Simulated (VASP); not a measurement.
Here is a VASP 6.6.1 calculation.

File INCAR:

```
SYSTEM = Tl
ALGO     = Normal         ! electronic algorithm
EDIFF    = 1E-6           ! SCF threshold, eV
EDIFFG   = -0.005         ! ionic threshold
ENCUT    = 600            ! plane-wave cutoff, eV
GGA      = CA             ! functional
IBRION   = 2              ! ionic algorithm
ISIF     = 3              ! what is computed and relaxed
ISMEAR   = -1             ! smearing method
LASPH    = .TRUE.         ! aspherical terms in the spheres
LCHARG   = .FALSE.        ! write CHGCAR
LREAL    = .FALSE.        ! projectors in reciprocal space
LWAVE    = .FALSE.        ! write WAVECAR
NELM     = 100            ! most SCF steps
NSW      = 60             ! ionic steps
PREC     = Accurate       ! precision mode
PSTRESS  = 12.0         
SIGMA    = 0.05           ! smearing width, eV
```

The input KPOINTS:

```
k-points
0
G
  13 13 13
  0 0 0
```

The input POSCAR:

```
Tl
1.0
    3.0571064392      0.0000000000      0.0000000000
    0.0000000000      3.0571064392      0.0000000000
    0.0000000000      0.0000000000      3.0571064392
Tl
1
Direct
    0.0000000000      0.0000000000      0.0000000000
```

Potentials or basis: VASP PAW LDA potentials, release 64 (Tl_d).

Launch:

```bash
$ cat potpaw_LDA.64/Tl_d/POTCAR > POTCAR
$ mpirun -np 1 vasp_std > vasp.out
```

Q: Predict the relaxed cell.

A: a = 3.061 Å, b = 3.061 Å, c = 3.061 Å, α = 90.00°, β = 90.00°, γ = 90.00°.

Q: Estimate the relaxed volume.

A: 28.69 Å³/atom.

Final structure:
```cif
data_structure
_symmetry_space_group_name_H-M 'P 1'
_symmetry_Int_Tables_number 1
_cell_length_a 3.0614
_cell_length_b 3.0614
_cell_length_c 3.0614
_cell_angle_alpha 90.000
_cell_angle_beta 90.000
_cell_angle_gamma 90.000
_cell_volume 28.69
loop_
_atom_site_label
_atom_site_type_symbol
_atom_site_fract_x
_atom_site_fract_y
_atom_site_fract_z
_atom_site_occupancy
Tl1 Tl 0.00000 0.00000 0.00000 1
```

Caveat: the cell is relaxed towards a set pressure, so the run minimises the enthalpy, not the energy.

Time and hardware: the LDA cell relaxation behind this took 21 s (wall time) on one MPI rank of AMD EPYC 7R13 (Zen 3). The host was shared with other jobs, which can slow a run.
